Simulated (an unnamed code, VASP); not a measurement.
One calculation of CoCl3, two programs

File INCAR:

```
SYSTEM = CoCl3
PREC = Accurate ; ENCUT = 520
EDIFF = 1E-6 ; ISMEAR = 0
SIGMA = 0.05 ; LREAL = .FALSE.
LASPH = .TRUE. ; NELM = 150
ALGO = Normal ; ISIF = 2
LWAVE = .FALSE. ; LCHARG = .FALSE.
ISPIN = 2 ; MAGMOM = 2.81 -0.18 -0.18 -0.18
LORBIT = 11 ; LMAXMIX = 4
LDAU = .TRUE. ; LDAUTYPE = 2
LDAUL = 2 -1 ; LDAUU = 3.3 0
LDAUJ = 0 0 ; LDAUPRINT = 1
GGA = PE ; NBANDS = 27
```

KPOINTS

```
regular mesh
0
G
  6 6 6
  0 0 0
```

File POSCAR:

```
CoCl3
1.0
    4.9332709534      0.0000000000      0.0000000000
    0.0000000000      4.9332709534      0.0000000000
    0.0000000000      0.0000000000      4.9332709534
Co Cl
1 3
Direct
    0.0000000000      0.0000000000      0.0000000000
    0.5000000000      0.0000000000      0.0000000000
    0.0000000000      0.0000000000      0.5000000000
    0.0000000000      0.5000000000      0.0000000000
```

Input for the unnamed code:

```yaml
crystal:
  lattice:
    - [4.9332709534, 0.0, 0.0]
    - [0.0, 4.9332709534, 0.0]
    - [0.0, 0.0, 4.9332709534]
  atoms:
    - { symbol: Co, position: [0.0, 0.0, 0.0], spin: 2.78 }
    - { symbol: Cl, position: [0.5, 0.0, 0.0] }
    - { symbol: Cl, position: [0.0, 0.0, 0.5] }
    - { symbol: Cl, position: [0.0, 0.5, 0.0] }
basis:
  ecutwfc: 420
  ecutrho_ratio: 4
kpoints:
  mp_grid: { grid: [6, 6, 6] }
hamiltonian:
  xc: pbe
  hubbard:
    sites:
      - { species: Co, l: d, u_eff: 3.3, starting_ns: start.occupation_matrices }
    ns_hold: { iters: 6 }
scf:
  occupations: { method: gaussian, width: 0.05 }
  lower_state_search: "off"
output:
  forces: true
  stress: true
  eigenvalues: true
  populations: true
  hubbard: { sites: [{ species: Co, l: d }] }
magnetization:
  spin_polarized: true
```

Alike in both runs: task single point; functional PBE; k mesh 6 × 6 × 6; occupations gaussian, width 0.05 eV; collinear spin; Hubbard terms Co d U = 3.3 eV.

```csv
,VASP,unnamed code
version,VASP 6.6.1,unnamed code
potentials or method,"VASP PAW PBE potentials, release 64 (Co, Cl)","scalar-relativistic, plane waves, PAW"
plane-wave cutoff (eV),520,420
valence electrons in the cell,30,38
```

|  | VASP | unnamed code | unnamed code less VASP |
| --- | --- | --- | --- |
| gap on the k mesh at the Fermi level (eV) | none | none | - |
| pressure (GPa) | -3.0 | -2.4 | +0.63 |
| net moment per atom (μB) | 0.96 | 0.51 | -0.449 |
| size of the moment on the site where the two differ most (μB) | 2.74 | 2.56 | -0.184 |

The net moments are unlike, so the other rows may belong to different states. Site moments also hang on the region over which each program counts them. The programs project onto different local orbitals, so the same U acts differently, and such runs can settle in different states. A gap of «none» marks a metal or a gap that the smearing closes. VASP's potentials hold 30 valence electrons a cell and the unnamed code's 38, so a difference there can come from the potentials and not from the codes. The unnamed code's warnings: filled band counts differ across k points, symmetry narrowed by occupation matrices.

Time and hardware:

- unnamed code: 14 s of wall time on 2 threads of an Arm Neoverse V2, started by `dft run input.yaml --threads 2 --pin off --max-ram 2662MiB --backend cpu --events-out ev --progress --plain --runs-dir out`.

Each time is that of a single run on a shared host, so it is rough. A run may also have computed things that aren't shown. The unnamed code was a development build. These times show the scale of the cost.
